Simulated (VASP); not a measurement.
# GaN (F-43m) in VASP: settings compared

The runs below take GaN through single point, with HSE06, r2SCAN.

Program: VASP 6.6.1. These are calculated values, not measurements. Logs are shortened: lines on timing, memory, paths and dates and some standing lists are left out, and cuts for length are marked.

### 1 The cell of the first run

It takes space group F-43m (No. 216, cubic). Conventional cell: a = 4.507 Å, b = 4.507 Å, c = 4.507 Å, α = 90.00°, β = 90.00°, γ = 90.00°. Within 2.6 Å of Ga (site symmetry -43m) lie 4 N at 1.95 Å. Within 2.6 Å of N (site symmetry -43m) lie 4 Ga at 1.95 Å.

### 2 Single point, HSE06

File POSCAR:

```
GaN
1.0
    0.0000000000      2.2535006100      2.2535006100
    2.2535006100      0.0000000000      2.2535006100
    2.2535006100      2.2535006100      0.0000000000
Ga N
1 1
Direct
    0.0000000000      0.0000000000      0.0000000000
    0.7500000000      0.7500000000      0.7500000000
```

File INCAR.step1:

```
ALGO = Normal
EDIFF = 1E-5
ENCUT = 520
GGA = PE
GGA_COMPAT = F
ISIF = 2
ISMEAR = 0
LASPH = T
LREAL = F
LWAVE = T
NBANDS = 16
NELM = 120
PREC = Accurate
SIGMA = 0.01
```

File INCAR.step2:

```
ALGO = Normal
EDIFF = 1E-6
ENCUT = 520
GGA = PE
GGA_COMPAT = F
HFSCREEN = 0.2079
ISIF = 2
ISMEAR = 0
ISTART = 1
LASPH = T
LCHARG = T
LELF = T
LHFCALC = T
LREAL = F
LVHAR = T
LWAVE = F
NBANDS = 16
NELM = 120
PREC = Accurate
PRECFOCK = Normal
SIGMA = 0.01
```

File KPOINTS:

```
k-points
0
Gamma
  4 4 4
```

Potentials or basis: VASP PAW PBE potentials, release 64 (Ga_d, N).

Started as:

```console
$ cat potpaw_PBE.64/Ga_d/POTCAR potpaw_PBE.64/N/POTCAR > POTCAR
$ cp INCAR.step1 INCAR
$ mpirun -np 1 vasp_std > vasp.out
$ cp INCAR.step2 INCAR
$ mpirun -np 1 vasp_std > vasp.out
```

OUTCAR:

```text
EDIFF = 1E-6
   ENCUT = 520
   GGA = PE
   HFSCREEN = 0.2079
   ISIF = 2
   ISMEAR = 0
   ISTART = 1
   LASPH = T
   LHFCALC = T
   LREAL = F
   NELM = 120
   PREC = Accurate
   PRECFOCK = Normal

 ion  position               nearest neighbor table
   1  0.000  0.000  0.000-   2 1.95   2 1.95   2 1.95   2 1.95
   2  0.750  0.750  0.750-   1 1.95   1 1.95   1 1.95   1 1.95

  LATTYP: Found a face centered cubic cell.
 ALAT       =     4.5070012200

  Lattice vectors:

 A1 = (   0.0000000000,   2.2535006100,   2.2535006100)
 A2 = (   2.2535006100,   0.0000000000,   2.2535006100)
 A3 = (   2.2535006100,   2.2535006100,   0.0000000000)

Analysis of symmetry for initial positions (statically):
=====================================================================
 Subroutine PRICEL returns:
 Original cell was already a primitive cell.

 Routine SETGRP: Setting up the symmetry group for a
 face centered cubic supercell.

 Subroutine GETGRP returns: Found 24 space group operations
 (whereof 24 operations were pure point group operations)
 out of a pool of 48 trial point group operations.

The static configuration has the point symmetry T_d .

Analysis of symmetry for dynamics (positions and initial velocities):
=====================================================================
 Subroutine PRICEL returns:
 Original cell was already a primitive cell.

 Routine SETGRP: Setting up the symmetry group for a
 face centered cubic supercell.

 Subroutine GETGRP returns: Found 24 space group operations
 (whereof 24 operations were pure point group operations)
 out of a pool of 48 trial point group operations.

The dynamic configuration has the point symmetry T_d .

 Subroutine INISYM returns: Found 24 space group operations
 (whereof 24 operations are pure point group operations),
 and found     1 'primitive' translations

----------------------------------------------------------------------------------------

                                     Primitive cell

  volume of cell :      22.8877

  direct lattice vectors                    reciprocal lattice vectors
     0.000000000  2.253500610  2.253500610    -0.221877020  0.221877020  0.221877020
     2.253500610  0.000000000  2.253500610     0.221877020 -0.221877020  0.221877020
[... 73 lines left out ...]
   NFREE  =      0    steps in history (QN), initial steepest desc. (CG)
   ISIF   =      2    stress and relaxation
   ISYM   =      3    0-nonsym 1-usesym 2-fastsym
   POTIM  = 0.5000    time-step for ionic-motion
   TEBEG  =    0.0;   TEEND  =   0.0 temperature during run
   PSTRESS=    0.0 pullay stress
   NELECT =      18.0000    total number of electrons
   NUPDOWN=      -1.0000    fix difference up-down
   EMIN   =  10.00;   EMAX   =-10.00  energy-range for DOS
   EFERMI =   0.00;   METHOD = LEGACY
   ISMEAR =     0;   SIGMA  =   0.01  broadening in eV -4-tet -1-fermi 0-gaus
   EFERMI_NEDOS =   21; number of points for ismear=-14 and -15
   IALGO  =     38    algorithm
   IMIX   =      1    mixing-type and parameters
     AMIX     =   0.40;   BMIX     =  1.00
     AMIX_MAG =   1.60;   BMIX_MAG =  1.00
  volume/ion in A,a.u.               =      11.44        77.23
  Fermi-wavevector in a.u.,A,eV,Ry     =   1.511117  2.855596 31.068543  2.283473
  Thomas-Fermi vector in A             =   2.621216
   LORBIT       =      0    0 simple, 1 ext, 2 COOP (PROOUT), +10 PAW based schemes
   GGA     = PE    functional components
   LHFCALC =     T    Hartree Fock is set to
   PRECFOCK=normal    Normal, Fast or Accurate (Low or Medium for compatibility)
   ENCUT4O =  -1.0   cutoff for four orbital integrals eV
   NKREDX  =     1    reduce k-point grid by
   NKREDY  =     1    reduce k-point grid by
   NKREDZ  =     1    reduce k-point grid by
   AEXX    =    0.2500 exact exchange contribution
   HFSCREEN=    0.2079 screening length (either q_TF or 0.3 A-1)
   HFSCREENC=   0.2079 screening length for correlation (either q_TF or 0.3 A-1)
   ENCUTFOCK=  -1.0 apply spherical cutoff to Coloumb kernel
   IVDW    =     0    specifies the selected vdW correction
   LEPSILON=     F    determine dielectric tensor
   LRPA    =     F    only Hartree local field effects (RPA)
 non-spin polarized calculation
 Gauss-broadening in eV      SIGMA  =   0.01
  energy-cutoff  :      520.00
  volume of cell :       22.89
 maximum number of plane-waves:       636
  NGX = 18; NGY = 18; NGZ = 18

 number of electron      18.0000004 magnetization

 Free energy of the ion-electron system (eV)
  ---------------------------------------------------
  ext. energy  EPLUGINS =         0.00000000
  ---------------------------------------------------
  free energy    TOTEN  =       -14.68863085 eV

  energy without entropy =      -14.68863085  energy(sigma->0) =      -14.68863085

 E-fermi :   4.5647     XC(G=0):  -9.5552

 val. band max:        4.4799555508   @ k =   0.0000   0.0000   0.0000
 cond. band min:       7.4903141180   @ k =   0.0000   0.0000   0.0000
 fundamental gap:      3.0103585671
 Fermi energy:         4.5647286621

 k-point     1 :       0.0000    0.0000    0.0000
  band No.  band energies     occupation
      1     -12.9482      2.00000
      2     -11.1144      2.00000
      3     -11.1144      2.00000
      4     -11.1144      2.00000
      5     -10.7989      2.00000
      6     -10.7989      2.00000
[... 129 lines left out ...]
      3     -10.9539      2.00000
      4     -10.8061      2.00000
      5     -10.7876      2.00000
      6      -8.3077      2.00000
[... 8 lines left out ...]
     15      25.5546      0.00000
     16      30.3356      0.00000

------------------------ aborting loop because EDIFF is reached ----------------------------------------

  FORCE on cell =-STRESS in cart. coord.  units (eV):
  Direction    XX          YY          ZZ          XY          YZ          ZX
  --------------------------------------------------------------------------------------
  -------------------------------------------------------------------------------------
  Total       -0.1828354     -0.1828354     -0.1828354      0.0000000      0.0000000     -0.0000000
  in kB      -12.7987580    -12.7987580    -12.7987580      0.0000000      0.0000000     -0.0000000
  external PRESSURE =     -12.7987580 kB  Pullay stress =       0.0000000 kB

 VOLUME and BASIS-vectors are now :
 -----------------------------------------------------------------------------
  energy-cutoff  :      520.00
  volume of cell :       22.89
      direct lattice vectors                 reciprocal lattice vectors
     0.000000000  2.253500610  2.253500610    -0.221877020  0.221877020  0.221877020
     2.253500610  0.000000000  2.253500610     0.221877020 -0.221877020  0.221877020
     2.253500610  2.253500610  0.000000000     0.221877020  0.221877020 -0.221877020

 POSITION                                       TOTAL-FORCE (eV/Angst)
 -----------------------------------------------------------------------------------
      0.00000      0.00000      0.00000         0.000000      0.000000      0.000000
      3.38025      3.38025      3.38025        -0.000000     -0.000000     -0.000000
 -----------------------------------------------------------------------------------
    total drift:                               -0.000042     -0.000041     -0.000035

  FREE ENERGIE OF THE ION-ELECTRON SYSTEM (eV)
  ---------------------------------------------------
  free  energy   TOTEN  =       -14.6886308477 eV

  energy  without entropy=      -14.6886308477  energy(sigma->0) =      -14.68863085
```

OSZICAR.step1:

```text
N       E                     dE             d eps       ncg     rms          rms(c)
DAV:   1     0.876321546964E+02    0.87632E+02   -0.89168E+03   296   0.197E+03
DAV:   2    -0.832973762750E+01   -0.95962E+02   -0.89283E+02   304   0.341E+02
DAV:   3    -0.140623260003E+02   -0.57326E+01   -0.57189E+01   272   0.703E+01
DAV:   4    -0.141239160786E+02   -0.61590E-01   -0.61585E-01   328   0.790E+00
DAV:   5    -0.141247461974E+02   -0.83012E-03   -0.83012E-03   296   0.839E-01    0.777E+00
DAV:   6    -0.120757896791E+02    0.20490E+01   -0.49411E+00   384   0.399E+01    0.265E+00
DAV:   7    -0.120869506543E+02   -0.11161E-01   -0.33974E-01   280   0.640E+00    0.179E+00
DAV:   8    -0.120841473593E+02    0.28033E-02   -0.59749E-02   288   0.356E+00    0.804E-01
DAV:   9    -0.120793572754E+02    0.47901E-02   -0.16757E-02   368   0.301E+00    0.193E-01
DAV:  10    -0.120797496301E+02   -0.39235E-03   -0.17454E-03   320   0.610E-01    0.865E-02
DAV:  11    -0.120796369552E+02    0.11267E-03   -0.35831E-04   384   0.309E-01    0.959E-03
DAV:  12    -0.120796444612E+02   -0.75060E-05   -0.39164E-05   272   0.680E-02
   1 F= -.12079644E+02 E0= -.12079644E+02  d E =-.218046E-31
```

Run time: 4.1 min. Hardware: 1 thread of Intel Xeon 8481C, shared host; peak memory 0.25 GiB.

Results:

```yaml
Free_energy: -14.6886 eV
Pressure: -1.3 GPa
Band_gap_on_the_k_mesh: 3.01 eV
```

Caveat: the k points lie up to 0.60 Å⁻¹ apart; the PAW data sets were made with another functional, which shifts forces and pressure a little.

### 3 Single point, r2SCAN

POSCAR is that of step 2.

File INCAR.step1:

```
  PREC = Accurate
  ENCUT = 660
  ISMEAR = 0
  SIGMA = 0.01
  LREAL = False
  LASPH = True
  NELM = 120
  NBANDS = 16
  GGA = PE
  ALGO = Normal
  EDIFF = 1E-5
  LWAVE = True
  LCHARG = False
  GGA_COMPAT = False
```

File INCAR.step2:

```
  PREC = Accurate
  ENCUT = 660
  EDIFF = 1E-6
  ISMEAR = 0
  SIGMA = 0.01
  LREAL = False
  LASPH = True
  NELM = 120
  ALGO = Normal
  ISIF = 2
  LWAVE = False
  LCHARG = True
  METAGGA = R2SCAN
  LMIXTAU = True
  LELF = True
  LVHAR = True
  NBANDS = 16
  ISTART = 1
  GGA_COMPAT = False
```

File KPOINTS:

```
Automatic mesh
0
Gamma
  4 4 4
```

Potentials or basis: VASP PAW PBE potentials, release 64 (Ga_d, N).

Started as:

```console
$ cat potpaw_PBE.64/Ga_d/POTCAR potpaw_PBE.64/N/POTCAR > POTCAR
$ cp INCAR.step1 INCAR
$ mpirun -np 1 vasp_std > vasp.out
$ cp INCAR.step2 INCAR
$ mpirun -np 1 vasp_std > vasp.out
```

Run time: 41 s. Hardware: 1 thread of Intel Xeon 8481C, shared host; peak memory 0.17 GiB.

It converged, with:

```yaml
Free_energy: -21.8390 eV
Pressure: -0.1 GPa
Band_gap_on_the_k_mesh: 2.10 eV
```

Levels at points of the mesh, in eV from the valence-band top:
```csv
k point,band 6,band 7,band 8,band 9,band 10,band 11,band 12,band 13
"(0.00, 0.00, 0.00)",-13.53,0.00,0.00,0.00,2.10,10.97,10.97,10.97
"(0.50, 0.00, 0.00)",-12.39,-7.18,-1.00,-1.00,5.14,9.43,10.96,10.96
"(0.50, 0.50, 0.00)",-12.00,-6.24,-2.79,-2.79,3.73,7.21,12.57,14.92
```

Caveat: the k points lie up to 0.60 Å⁻¹ apart; the PAW data sets were made with another functional, which shifts forces and pressure a little.
